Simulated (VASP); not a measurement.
# Ta2CN4 (P-42m) in VASP: further runs

Runs on Ta2CN4. Level: PBE. Tasks: relaxation of cell and atoms, single point.

Program: VASP 6.6.1. These are calculated values, not measurements. Logs are shortened: lines on timing, memory, paths and dates and some standing lists are left out, and cuts for length are marked.

### 1 The cell of the first run

The structure is tetragonal, space group P-42m (No. 111). The conventional cell has a = 4.567 Å, b = 4.567 Å, c = 4.499 Å, α = 90.00°, β = 90.00°, γ = 90.00°. Within 2.7 Å of Ta (site symmetry 222) lie 4 N at 2.00 Å. Within 2.7 Å of C (site symmetry -42m) lie 4 N at 2.01 Å. Within 2.7 Å of N (site symmetry m) lie 2 Ta at 2.00 Å and 1 C at 2.01 Å.

The cell was generated, and may not be a known phase.

### 2 Relaxation of cell and atoms, PBE

Input file INCAR:

```
PREC = Accurate
ENCUT = 600
EDIFF = 1E-7
ISMEAR = 0
SIGMA = 0.15
LREAL = False
LASPH = True
NELM = 120
ALGO = Normal
ISIF = 3
LWAVE = False
LCHARG = False
GGA = PE
IBRION = 2
NSW = 36
EDIFFG = -0.08
GGA_COMPAT = False
NELMIN = 4
```

Input file KPOINTS:

```
Automatic mesh
0
Gamma
  3 3 3
```

Input file POSCAR:

```
Ta2CN4
1.0
    4.5665593200      0.0000000000      0.0000000000
    0.0000000000      4.5665593200      0.0000000000
    0.0000000000      0.0000000000      4.4985782100
Ta C N
2 1 4
Direct
    0.0000000000      0.5000000000      0.5000000000
    0.5000000000      0.0000000000      0.5000000000
    0.0000000000      0.0000000000      0.0000000000
    0.7370455900      0.7370455900      0.2376376200
    0.2629544100      0.7370455900      0.7623623800
    0.2629544100      0.2629544100      0.2376376200
    0.7370455900      0.2629544100      0.7623623800
```

Potentials or basis: VASP PAW PBE potentials, release 64 (Ta_pv, C, N).

Launch:

```bash
$ cat potpaw_PBE.64/Ta_pv/POTCAR potpaw_PBE.64/C/POTCAR potpaw_PBE.64/N/POTCAR > POTCAR
$ mpirun -np 1 vasp_std > vasp.out
```

OUTCAR:

```text
PREC = Accurate
   ENCUT = 600
   EDIFF = 1E-7
   ISMEAR = 0
   LREAL = False
   LASPH = True
   NELM = 120
   ISIF = 3
   GGA = PE
   IBRION = 2
   NSW = 36
   EDIFFG = -0.08
   NELMIN = 4

 ion  position               nearest neighbor table
   1  0.000  0.500  0.500-   4 2.00   5 2.00   6 2.00   7 2.00   2 3.23   2 3.23   2 3.23   2 3.23

   2  0.500  0.000  0.500-   4 2.00   5 2.00   6 2.00   7 2.00   1 3.23   1 3.23   1 3.23   1 3.23

   3  0.000  0.000  0.000-
   4  0.737  0.737  0.238-   1 2.00   2 2.00
   5  0.263  0.737  0.762-   1 2.00   2 2.00
   6  0.263  0.263  0.238-   1 2.00   2 2.00
   7  0.737  0.263  0.762-   1 2.00   2 2.00

  LATTYP: Found a simple tetragonal cell.
 ALAT       =     4.5665593200
 C/A-ratio  =     0.9851132756

  Lattice vectors:

 A1 = (   4.5665593200,   0.0000000000,   0.0000000000)
 A2 = (   0.0000000000,   4.5665593200,   0.0000000000)
 A3 = (   0.0000000000,   0.0000000000,   4.4985782100)

Analysis of symmetry for initial positions (statically):
=====================================================================
 Subroutine PRICEL returns:
 Original cell was already a primitive cell.

 Routine SETGRP: Setting up the symmetry group for a
 simple tetragonal supercell.

 Subroutine GETGRP returns: Found  8 space group operations
 (whereof  8 operations were pure point group operations)
 out of a pool of 16 trial point group operations.

The static configuration has the point symmetry D_2d.

Analysis of symmetry for dynamics (positions and initial velocities):
=====================================================================
 Subroutine PRICEL returns:
 Original cell was already a primitive cell.

 Routine SETGRP: Setting up the symmetry group for a
 simple tetragonal supercell.

 Subroutine GETGRP returns: Found  8 space group operations
 (whereof  8 operations were pure point group operations)
 out of a pool of 16 trial point group operations.

The dynamic configuration has the point symmetry D_2d.

 Subroutine INISYM returns: Found  8 space group operations
 (whereof  8 operations are pure point group operations),
 and found     1 'primitive' translations

----------------------------------------------------------------------------------------

                                     Primitive cell

  volume of cell :      93.8109

  direct lattice vectors                    reciprocal lattice vectors
     4.566559320  0.000000000  0.000000000     0.218983250  0.000000000  0.000000000
     0.000000000  4.566559320  0.000000000     0.000000000  0.218983250  0.000000000
     0.000000000  0.000000000  4.498578210     0.000000000  0.000000000  0.222292456

  length of vectors
     4.566559320  4.566559320  4.498578210     0.218983250  0.218983250  0.222292456

  position of ions in fractional coordinates (direct lattice)
     0.000000000  0.500000000  0.500000000
     0.500000000  0.000000000  0.500000000
     0.000000000  0.000000000  0.000000000
     0.737045590  0.737045590  0.237637620
     0.262954410  0.737045590  0.762362380
     0.262954410  0.262954410  0.237637620
     0.737045590  0.262954410  0.762362380

  ion indices of the primitive-cell ions
   primitive index   ion index
                 1           1
                 2           2
                 3           3
                 4           4
                 5           5
                 6           6
                 7           7

----------------------------------------------------------------------------------------

 KPOINTS: Automatic mesh

Automatic generation of k-mesh.
 Grid dimensions read from file:
 generate k-points for:    3    3    3

 Generating k-lattice:

  Cartesian coordinates                     Fractional coordinates (reciprocal lattice)
     0.072994417  0.000000000  0.000000000     0.333333333  0.000000000  0.000000000
     0.000000000  0.072994417  0.000000000     0.000000000  0.333333333  0.000000000
     0.000000000  0.000000000  0.074097485     0.000000000  0.000000000  0.333333333

  Length of vectors
     0.072994417  0.072994417  0.074097485

  Shift w.r.t. Gamma in fractional coordinates (k-lattice)
     0.000000000  0.000000000  0.000000000

 Subroutine IBZKPT returns following result:
 ===========================================

 Found      6 irreducible k-points:

 Following reciprocal coordinates:
            Coordinates               Weight
  0.000000  0.000000  0.000000      1.000000
  0.333333  0.000000  0.000000      4.000000
  0.333333  0.333333  0.000000      4.000000
  0.000000  0.000000  0.333333      2.000000
  0.333333  0.000000  0.333333      8.000000
  0.333333  0.333333  0.333333      8.000000
   k-points           NKPTS =      6   k-points in BZ     NKDIM =      6   number of bands    NBANDS=     27
   number of dos      NEDOS =    301   number of ions     NIONS =      7
   total plane-waves  NPLWV =  46656
   dimension x,y,z NGX =    36 NGY =   36 NGZ =   36
   dimension x,y,z NGXF=    72 NGYF=   72 NGZF=   72
   ions per type =               2   1   4
   NGX,Y,Z   is equivalent  to a cutoff of  13.11, 13.11, 13.30 a.u.
   NGXF,Y,Z  is equivalent  to a cutoff of  26.21, 26.21, 26.61 a.u.
 SYSTEM =  unknown system
   PREC   = accura    normal or accurate (medium, high low for compatibility)
   ISTART =      0    job   : 0-new  1-cont  2-samecut
   ICHARG =      2    charge: 1-file 2-atom 10-const
   ISPIN  =      1    spin polarized calculation?
   LNONCOLLINEAR =      F non collinear calculations
   LSORBIT =      F    spin-orbit coupling
   LASPH  =      T    aspherical Exc in radial PAW
   ENCUT  =  600.0 eV  44.10 Ry    6.64 a.u.   9.12  9.12  8.98*2*pi/ulx,y,z
   NELM   =    120;   NELMIN=  4; NELMDL= -5     # of ELM steps
   EDIFF  = 0.1E-06   stopping-criterion for ELM
   LREAL  =      F    real-space projection
   EDIFFG = -.8E-01   stopping-criterion for IOM
   NSW    =     36    number of steps for IOM
   IBRION =      2    ionic relax: 0-MD 1-quasi-New 2-CG
   NFREE  =      1    steps in history (QN), initial steepest desc. (CG)
   ISIF   =      3    stress and relaxation
   ISYM   =      2    0-nonsym 1-usesym 2-fastsym
   POTIM  = 0.5000    time-step for ionic-motion
   TEBEG  =    0.0;   TEEND  =   0.0 temperature during run
   PSTRESS=    0.0 pullay stress
   NELECT =      46.0000    total number of electrons
   NUPDOWN=      -1.0000    fix difference up-down
   EMIN   =  10.00;   EMAX   =-10.00  energy-range for DOS
   EFERMI =   0.00;   METHOD = LEGACY
   ISMEAR =     0;   SIGMA  =   0.15  broadening in eV -4-tet -1-fermi 0-gaus
   EFERMI_NEDOS =   21; number of points for ismear=-14 and -15
   IALGO  =     38    algorithm
   IMIX   =      4    mixing-type and parameters
     AMIX     =   0.40;   BMIX     =  1.00
     AMIX_MAG =   1.60;   BMIX_MAG =  1.00
  volume/ion in A,a.u.               =      13.40        90.44
  Fermi-wavevector in a.u.,A,eV,Ry     =   1.290951  2.439543 22.674835  1.666553
  Thomas-Fermi vector in A             =   2.422751
   LORBIT       =      0    0 simple, 1 ext, 2 COOP (PROOUT), +10 PAW based schemes
   GGA     = PE    functional components
   LHFCALC =     F    Hartree Fock is set to
   AEXX    =    0.0000 exact exchange contribution
   IVDW    =     0    specifies the selected vdW correction
   LEPSILON=     F    determine dielectric tensor
   LRPA    =     F    only Hartree local field effects (RPA)
 conjugate gradient relaxation of ions
 non-spin polarized calculation
 Gauss-broadening in eV      SIGMA  =   0.15
  energy-cutoff  :      600.00
  volume of cell :       93.81
 maximum number of plane-waves:      3138
   NGX = 19   NGY = 19   NGZ = 17

--------------------------------------- Ionic step        1  -------------------------------------------

 number of electron      46.0000005 magnetization

 Free energy of the ion-electron system (eV)
  ---------------------------------------------------
  ext. energy  EPLUGINS =         0.00000000
  ---------------------------------------------------
  free energy    TOTEN  =       -62.56172718 eV

  energy without entropy =      -62.56054553  energy(sigma->0) =      -62.56113636

------------------------ aborting loop because EDIFF is reached ----------------------------------------

  FORCE on cell =-STRESS in cart. coord.  units (eV):
  Direction    XX          YY          ZZ          XY          YZ          ZX
  --------------------------------------------------------------------------------------
  -------------------------------------------------------------------------------------
  Total       -3.1120742     -3.1120742     -6.8051999      0.0000000      0.0000000      0.0000000
  in kB      -53.1504619    -53.1504619   -116.2245812      0.0000000      0.0000000      0.0000000
  external PRESSURE =     -74.1751683 kB  Pullay stress =       0.0000000 kB
[... 104 lines left out ...]
  FREE ENERGIE OF THE ION-ELECTRON SYSTEM (eV)
  ---------------------------------------------------
  free  energy   TOTEN  =       -63.0274522717 eV

  energy  without entropy=      -63.0244022250  energy(sigma->0) =      -63.02592725

 E-fermi :   4.4924     XC(G=0): -10.5927

 val. band max:        4.3181627629   @ k =   0.3333   0.3333   0.3333
 cond. band min:       4.6474355939   @ k =   0.3333   0.0000   0.0000
 fundamental gap:      0.3292728310
 Fermi energy:         4.4923539754

 k-point     1 :       0.0000    0.0000    0.0000
  band No.  band energies     occupation
      1     -31.2368      2.00000
      2     -31.2368      2.00000
      3     -31.1379      2.00000
      4     -31.0846      2.00000
      5     -31.0247      2.00000
      6     -31.0247      2.00000
[... 169 lines left out ...]
     26       6.0753      0.00000
     27       6.2289      0.00000

[... ionic steps 4 to 14 ...]

--------------------------------------- Ionic step       15  -------------------------------------------

 number of electron      46.0000003 magnetization

------------------------ aborting loop because EDIFF is reached ----------------------------------------

  FORCE on cell =-STRESS in cart. coord.  units (eV):
  Direction    XX          YY          ZZ          XY          YZ          ZX
  --------------------------------------------------------------------------------------
  -------------------------------------------------------------------------------------
  Total       -0.5201415     -0.5201415     -1.0020347      0.0000000      0.0000000      0.0000000
  in kB      -10.0462481    -10.0462481    -19.3537517      0.0000000      0.0000000      0.0000000
  external PRESSURE =     -13.1487493 kB  Pullay stress =       0.0000000 kB
[... 67 lines left out ...]
  energy  without entropy=      -67.0169496594  energy(sigma->0) =      -67.01862396

--------------------------------------- Ionic step       17  -------------------------------------------

 number of electron      46.0000005 magnetization

 Free energy of the ion-electron system (eV)
  ---------------------------------------------------
  ext. energy  EPLUGINS =         0.00000000
  ---------------------------------------------------
  free energy    TOTEN  =       -67.02175967 eV

  energy without entropy =      -67.01805969  energy(sigma->0) =      -67.01990968

 E-fermi :   5.4308     XC(G=0): -11.2576

 val. band max:        5.1888352436   @ k =   0.3333   0.3333   0.3333
 cond. band min:       5.6599469008   @ k =   0.3333   0.0000   0.0000
 fundamental gap:      0.4711116572
 Fermi energy:         5.4307902965

 k-point     1 :       0.0000    0.0000    0.0000
  band No.  band energies     occupation
      1     -30.2282      2.00000
      2     -30.2282      2.00000
      3     -30.1037      2.00000
      4     -30.0302      2.00000
      5     -29.9556      2.00000
      6     -29.9556      2.00000
[... 203 lines left out ...]
  FREE ENERGIE OF THE ION-ELECTRON SYSTEM (eV)
  ---------------------------------------------------
  free  energy   TOTEN  =       -67.0217596700 eV

  energy  without entropy=      -67.0180596900  energy(sigma->0) =      -67.01990968

 reached required accuracy - stopping structural energy minimisation
```

Run time: 5.1 min. Hardware: 1 thread of Intel Xeon 8481C, shared host; peak memory 0.23 GiB.

What came out:

| Item | Value |
| --- | --- |
| Free energy | -67.0218 eV |
| Relaxed volume | 11.77 Å³/atom |
| Relaxed cell | a = 4.626 Å, b = 4.626 Å, c = 3.851 Å, α = 90.00°, β = 90.00°, γ = 90.00° |
| Space group after relaxing (to 0.1 Å) | P-42m (No. 111) |
| Pressure after relaxing | -0.2 GPa |
| Largest force after relaxing | 0.064 eV/Å |
| Band gap on the k mesh | 0.47 eV (least direct gap 0.78 eV) |

Forces on the atoms (eV/Å):
```
Ta   0.000  0.000  0.000
Ta   0.000  0.000  0.000
C    0.000  0.000  0.000
N    0.018  0.018 -0.059
N   -0.018  0.018  0.059
N   -0.018 -0.018 -0.059
N    0.018 -0.018  0.059
```

Final structure:
```cif
data_structure
_symmetry_space_group_name_H-M 'P 1'
_symmetry_Int_Tables_number 1
_cell_length_a 4.6258
_cell_length_b 4.6258
_cell_length_c 3.8506
_cell_angle_alpha 90.000
_cell_angle_beta 90.000
_cell_angle_gamma 90.000
_cell_volume 82.40
loop_
_atom_site_label
_atom_site_type_symbol
_atom_site_fract_x
_atom_site_fract_y
_atom_site_fract_z
_atom_site_occupancy
Ta1 Ta 0.00000 0.50000 0.50000 1
Ta2 Ta 0.50000 0.00000 0.50000 1
C1 C 0.00000 0.00000 0.00000 1
N1 N 0.80900 0.80900 0.20878 1
N2 N 0.19100 0.80900 0.79122 1
N3 N 0.19100 0.19100 0.20878 1
N4 N 0.80900 0.19100 0.79122 1
```

Caveat: the k points lie up to 0.54 Å⁻¹ apart in the final cell; spin-orbit coupling is left out, which moves the levels of the heavy elements; the relaxation stopped at a loose force limit of 0.08 eV/Å, so its end isn't a converged minimum. A k mesh can miss the band edges.

(Continued in part 2 of 2.)
